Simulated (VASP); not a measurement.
# Be (Im-3m) in VASP: further runs

The runs below take Be through electric field gradients, with PBE.

All numbers are computed with VASP 6.6.1; they aren't measurements. Logs are shortened: lines on timing, memory, paths and dates and some standing lists are left out, and cuts for length are marked.

## (1) The cell of the first run

The structure is cubic, space group Im-3m (No. 229). The conventional cell has a = 2.467 Å, b = 2.467 Å, c = 2.467 Å, α = 90.00°, β = 90.00°, γ = 90.00°. Be (site symmetry m-3m) has 14 Be at 2.14 to 2.47 Å within 2.8 Å.

This isn't the form of Be at room conditions, which is hcp.

## (2) Electric field gradients, PBE (7.50 Å³/atom)

INCAR

```
PREC = Accurate
ENCUT = 520
EDIFF = 1E-8
ISMEAR = -1
SIGMA = 0.05
LREAL = False
LASPH = True
NELM = 80
ALGO = Normal
ISIF = 2
LWAVE = False
LCHARG = False
GGA = PE
LEFG = True
NBANDS = 7
```

KPOINTS

```
regular mesh
0
Gamma
  20 20 20
```

POSCAR

```
Be
1.0
   -1.2333381351      1.2333381351      1.2333381351
    1.2333381351     -1.2333381351      1.2333381351
    1.2333381351      1.2333381351     -1.2333381351
Be
1
Direct
    0.0000000000      0.0000000000      0.0000000000
```

Potentials or basis: VASP PAW PBE potentials, release 64 (Be).

The run is started by

```sh
> cat potpaw_PBE.64/Be/POTCAR > POTCAR
> mpirun -np 1 vasp_std > vasp.out
```

OUTCAR:

```text
PREC = Accurate
   ENCUT = 520
   EDIFF = 1E-8
   ISMEAR = -1
   LREAL = False
   LASPH = True
   NELM = 80
   ISIF = 2
   GGA = PE

 ion  position               nearest neighbor table
   1  0.000  0.000  0.000-

  LATTYP: Found a body centered cubic cell.
 ALAT       =     2.4666762702

  Lattice vectors:

 A1 = (  -1.2333381351,   1.2333381351,   1.2333381351)
 A2 = (   1.2333381351,  -1.2333381351,   1.2333381351)
 A3 = (   1.2333381351,   1.2333381351,  -1.2333381351)

Analysis of symmetry for initial positions (statically):
=====================================================================
 Subroutine PRICEL returns:
 Original cell was already a primitive cell.

 Routine SETGRP: Setting up the symmetry group for a
 body centered cubic supercell.

 Subroutine GETGRP returns: Found 48 space group operations
 (whereof 48 operations were pure point group operations)
 out of a pool of 48 trial point group operations.

The static configuration has the point symmetry O_h .

Analysis of symmetry for dynamics (positions and initial velocities):
=====================================================================
 Subroutine PRICEL returns:
 Original cell was already a primitive cell.

 Routine SETGRP: Setting up the symmetry group for a
 body centered cubic supercell.

 Subroutine GETGRP returns: Found 48 space group operations
 (whereof 48 operations were pure point group operations)
 out of a pool of 48 trial point group operations.

The dynamic configuration has the point symmetry O_h .

 Subroutine INISYM returns: Found 48 space group operations
 (whereof 48 operations are pure point group operations),
 and found     1 'primitive' translations

----------------------------------------------------------------------------------------

                                     Primitive cell

  volume of cell :       7.5042

  direct lattice vectors                    reciprocal lattice vectors
    -1.233338135  1.233338135  1.233338135     0.000000000  0.405403827  0.405403827
     1.233338135 -1.233338135  1.233338135     0.405403827  0.000000000  0.405403827
     1.233338135  1.233338135 -1.233338135     0.405403827  0.405403827  0.000000000

  length of vectors
     2.136204313  2.136204313  2.136204313     0.573327590  0.573327590  0.573327590

  position of ions in fractional coordinates (direct lattice)
     0.000000000  0.000000000  0.000000000

  ion indices of the primitive-cell ions
   primitive index   ion index
                 1           1

----------------------------------------------------------------------------------------

 KPOINTS: regular mesh

Automatic generation of k-mesh.
 Grid dimensions read from file:
 generate k-points for:   20   20   20

 Generating k-lattice:

  Cartesian coordinates                     Fractional coordinates (reciprocal lattice)
     0.000000000  0.020270191  0.020270191     0.050000000  0.000000000  0.000000000
     0.020270191  0.000000000  0.020270191     0.000000000  0.050000000  0.000000000
     0.020270191  0.020270191  0.000000000     0.000000000  0.000000000  0.050000000

  Length of vectors
     0.028666380  0.028666380  0.028666380

  Shift w.r.t. Gamma in fractional coordinates (k-lattice)
     0.000000000  0.000000000  0.000000000

 Subroutine IBZKPT returns following result:
 ===========================================

 Found    256 irreducible k-points:

 Following reciprocal coordinates:
            Coordinates               Weight
  0.000000  0.000000  0.000000      1.000000
  0.050000  0.000000  0.000000     12.000000
  0.100000  0.000000  0.000000     12.000000
  0.150000  0.000000  0.000000     12.000000
  0.200000  0.000000  0.000000     12.000000
  0.250000  0.000000  0.000000     12.000000
[... 16 lines left out ...]
  0.200000  0.100000  0.000000     48.000000
  0.250000  0.100000  0.000000     48.000000
 [... further k-points ...]
   k-points           NKPTS =    256   k-points in BZ     NKDIM =    256   number of bands    NBANDS=      7
   number of dos      NEDOS =    301   number of ions     NIONS =      1
   total plane-waves  NPLWV =   4096
   dimension x,y,z NGX =    16 NGY =   16 NGZ =   16
   dimension x,y,z NGXF=    32 NGYF=   32 NGZF=   32
   ions per type =               1
   NGX,Y,Z   is equivalent  to a cutoff of  12.45, 12.45, 12.45 a.u.
   NGXF,Y,Z  is equivalent  to a cutoff of  24.90, 24.90, 24.90 a.u.
 SYSTEM =  unknown system
   PREC   = accura    normal or accurate (medium, high low for compatibility)
   ISTART =      0    job   : 0-new  1-cont  2-samecut
   ICHARG =      2    charge: 1-file 2-atom 10-const
   ISPIN  =      1    spin polarized calculation?
   LNONCOLLINEAR =      F non collinear calculations
   LSORBIT =      F    spin-orbit coupling
   LASPH  =      T    aspherical Exc in radial PAW
   ENCUT  =  520.0 eV  38.22 Ry    6.18 a.u.   3.97  3.97  3.97*2*pi/ulx,y,z
   NELM   =     80;   NELMIN=  2; NELMDL= -5     # of ELM steps
   EDIFF  = 0.1E-07   stopping-criterion for ELM
   LREAL  =      F    real-space projection
   EDIFFG = 0.1E-06   stopping-criterion for IOM
   NSW    =      0    number of steps for IOM
   IBRION =     -1    ionic relax: 0-MD 1-quasi-New 2-CG
   NFREE  =      0    steps in history (QN), initial steepest desc. (CG)
   ISIF   =      2    stress and relaxation
   ISYM   =      2    0-nonsym 1-usesym 2-fastsym
   POTIM  = 0.5000    time-step for ionic-motion
   TEBEG  =    0.0;   TEEND  =   0.0 temperature during run
   PSTRESS=    0.0 pullay stress
   NELECT =       2.0000    total number of electrons
   NUPDOWN=      -1.0000    fix difference up-down
   EMIN   =  10.00;   EMAX   =-10.00  energy-range for DOS
   EFERMI =   0.00;   METHOD = LEGACY
   ISMEAR =    -1;   SIGMA  =   0.05  broadening in eV -4-tet -1-fermi 0-gaus
   EFERMI_NEDOS =   21; number of points for ismear=-14 and -15
   IALGO  =     38    algorithm
   IMIX   =      4    mixing-type and parameters
     AMIX     =   0.40;   BMIX     =  1.00
     AMIX_MAG =   1.60;   BMIX_MAG =  1.00
  volume/ion in A,a.u.               =       7.50        50.64
  Fermi-wavevector in a.u.,A,eV,Ry     =   1.053536  1.990894 15.101622  1.109938
  Thomas-Fermi vector in A             =   2.188661
   LORBIT       =      0    0 simple, 1 ext, 2 COOP (PROOUT), +10 PAW based schemes
   GGA     = PE    functional components
   LHFCALC =     F    Hartree Fock is set to
   AEXX    =    0.0000 exact exchange contribution
   IVDW    =     0    specifies the selected vdW correction
   LEPSILON=     F    determine dielectric tensor
   LRPA    =     F    only Hartree local field effects (RPA)
 non-spin polarized calculation
  energy-cutoff  :      520.00
  volume of cell :        7.50
 maximum number of plane-waves:       236
   NGX =  7   NGY =  7   NGZ =  7

 number of electron       2.0000000 magnetization

 Free energy of the ion-electron system (eV)
  ---------------------------------------------------
  ext. energy  EPLUGINS =         0.00000000
  ---------------------------------------------------
  free energy    TOTEN  =        -3.66267956 eV

  energy without entropy =       -3.66158968  energy(sigma->0) =       -3.66213462

 E-fermi :   8.3337     XC(G=0): -10.7849

 val. band max:        8.3129045108   @ k =  -0.3500  -0.4000   0.0500
 cond. band min:       8.3465821837   @ k =   0.3000   0.2500   0.1500
 fundamental gap:      0.0336776728
 Fermi energy:         8.3336962638

 k-point     1 :       0.0000    0.0000    0.0000
  band No.  band energies     occupation
      1      -4.1801      2.00000
      2      28.4573      0.00000
      3      28.4573      0.00000
      4      28.4573      0.00000
      5      39.9979      0.00000
      6      39.9979      0.00000
      7      39.9979      0.00000

 k-point     2 :       0.0500    0.0000    0.0000
  band No.  band energies     occupation
      1      -4.0908      2.00000
      2      28.0059      0.00000
      3      28.0807      0.00000
      4      28.3481      0.00000
      5      38.7364      0.00000
      6      38.8505      0.00000
      7      40.6128      0.00000

 k-point     3 :       0.1000    0.0000    0.0000
  band No.  band energies     occupation
      1      -3.8229      2.00000
      2      26.6151      0.00000
      3      27.1438      0.00000
      4      28.0283      0.00000
      5      36.6311      0.00000
      6      37.0094      0.00000
      7      40.6006      0.00000

 k-point     4 :       0.1500    0.0000    0.0000
  band No.  band energies     occupation
      1      -3.3762      2.00000
      2      24.3889      0.00000
      3      25.9742      0.00000
      4      27.5290      0.00000
      5      35.2532      0.00000
      6      35.3237      0.00000
      7      40.1790      0.00000

 k-point     5 :       0.2000    0.0000    0.0000
  band No.  band energies     occupation
      1      -2.7511      2.00000
      2      21.6925      0.00000
      3      24.7905      0.00000
      4      26.9113      0.00000
      5      33.6960      0.00000
      6      34.7219      0.00000
      7      40.2461      0.00000

 k-point     6 :       0.2500    0.0000    0.0000
  band No.  band energies     occupation
      1      -1.9503      2.00000
      2      18.8703      0.00000
      3      23.7059      0.00000
      4      26.2532      0.00000
      5      32.3655      0.00000
      6      34.5612      0.00000
      7      40.7423      0.00000

 k-point     7 :       0.3000    0.0000    0.0000
  band No.  band energies     occupation
      1      -0.9823      2.00000
      2      16.1242      0.00000
      3      22.7777      0.00000
      4      25.6283      0.00000
      5      31.2715      0.00000
      6      34.6668      0.00000
      7      41.5935      0.00000
[... 121 lines left out ...]
 k-point    20 :       0.4500    0.0500    0.0000
  band No.  band energies     occupation
      1       2.8841      2.00000
      2       9.0670      0.00000
      3      20.8034      0.00000
      4      23.6269      0.00000
      5      30.4140      0.00000
      6      35.6528      0.00000
      7      45.6316      0.00000

 k-point    21 :       0.1000    0.1000    0.0000
  band No.  band energies     occupation
      1      -3.1075      2.00000
      2      24.2879      0.00000
      3      24.3820      0.00000
      4      26.6315      0.00000
      5      34.9268      0.00000
      6      35.5196      0.00000
      7      40.1796      0.00000

 k-point    22 :       0.1500    0.1000    0.0000
  band No.  band energies     occupation
      1      -2.4813      2.00000
      2      21.7208      0.00000
      3      23.2161      0.00000
      4      25.7661      0.00000
      5      34.5729      0.00000
      6      34.9919      0.00000
      7      40.4464      0.00000

 k-point    23 :       0.2000    0.1000    0.0000
  band No.  band energies     occupation
      1      -1.6782      2.00000
      2      18.9376      0.00000
      3      22.1876      0.00000
      4      24.9254      0.00000
      5      34.3849      0.00000
      6      34.5650      0.00000
      7      41.0022      0.00000

 k-point    24 :       0.2500    0.1000    0.0000
  band No.  band energies     occupation
      1      -0.7054      2.00000
      2      16.2081      0.00000
      3      21.3122      0.00000
      4      24.1662      0.00000
      5      33.7745      0.00000
      6      34.7848      0.00000
      7      41.8300      0.00000

 [... further k-points ...]

------------------------ aborting loop because EDIFF is reached ----------------------------------------

  FORCE on cell =-STRESS in cart. coord.  units (eV):
  Direction    XX          YY          ZZ          XY          YZ          ZX
  --------------------------------------------------------------------------------------
  -------------------------------------------------------------------------------------
  Total        0.2617451      0.2617451      0.2617451     -0.0000000     -0.0000000      0.0000000
  in kB       55.8833909     55.8833909     55.8833909     -0.0000000     -0.0000000      0.0000000
  external PRESSURE =      55.8833909 kB  Pullay stress =       0.0000000 kB

 VOLUME and BASIS-vectors are now :
 -----------------------------------------------------------------------------
  energy-cutoff  :      520.00
  volume of cell :        7.50
      direct lattice vectors                 reciprocal lattice vectors
    -1.233338135  1.233338135  1.233338135     0.000000000  0.405403827  0.405403827
     1.233338135 -1.233338135  1.233338135     0.405403827  0.000000000  0.405403827
     1.233338135  1.233338135 -1.233338135     0.405403827  0.405403827  0.000000000

 POSITION                                       TOTAL-FORCE (eV/Angst)
 -----------------------------------------------------------------------------------
      0.00000      0.00000      0.00000        -0.000000      0.000000     -0.000000
 -----------------------------------------------------------------------------------
    total drift:                               -0.000000      0.000000      0.000000

  FREE ENERGIE OF THE ION-ELECTRON SYSTEM (eV)
  ---------------------------------------------------
  free  energy   TOTEN  =        -3.6626795578 eV

  energy  without entropy=       -3.6615896797  energy(sigma->0) =       -3.66213462

 Electric field gradients (V/A^2)
---------------------------------------------------------------------
 ion       V_xx      V_yy      V_zz      V_xy      V_xz      V_yz
---------------------------------------------------------------------
   1       0.000     0.000     0.000    -0.000    -0.000    -0.000
---------------------------------------------------------------------

 Electric field gradients after diagonalization (V/A^2)
 (convention: |V_zz| > |V_xx| > |V_yy|)
----------------------------------------------------------------------
 ion       V_xx      V_yy      V_zz     asymmetry (V_yy - V_xx)/ V_zz
----------------------------------------------------------------------
   1       0.000     0.000    -0.000       0.000
----------------------------------------------------------------------

           NMR quadrupolar parameters

 Cq : quadrupolar parameter    Cq=e*Q*V_zz/h
 eta: asymmetry parameters     (V_yy - V_xx)/ V_zz
 Q  : nuclear electric quadrupole moment in mb (millibarn)
----------------------------------------------------------------------
 ion       Cq(MHz)       eta       Q (mb)
----------------------------------------------------------------------
   1      -0.000       0.000       1.000
----------------------------------------------------------------------
```

It took 7 s on 1 thread of Intel Xeon 8259CL, shared host; peak memory 0.12 GiB.

Results:

- Free energy: -3.6627 eV
- Pressure: 5.6 GPa
- Band gap on the k mesh: zero (bands 1 and 2 overlap by 5.47 eV)
- Largest electric field gradient by atom: zero within the noise of the run

Caveat: the cell stands under pressure.

[end of part 1 of 3]
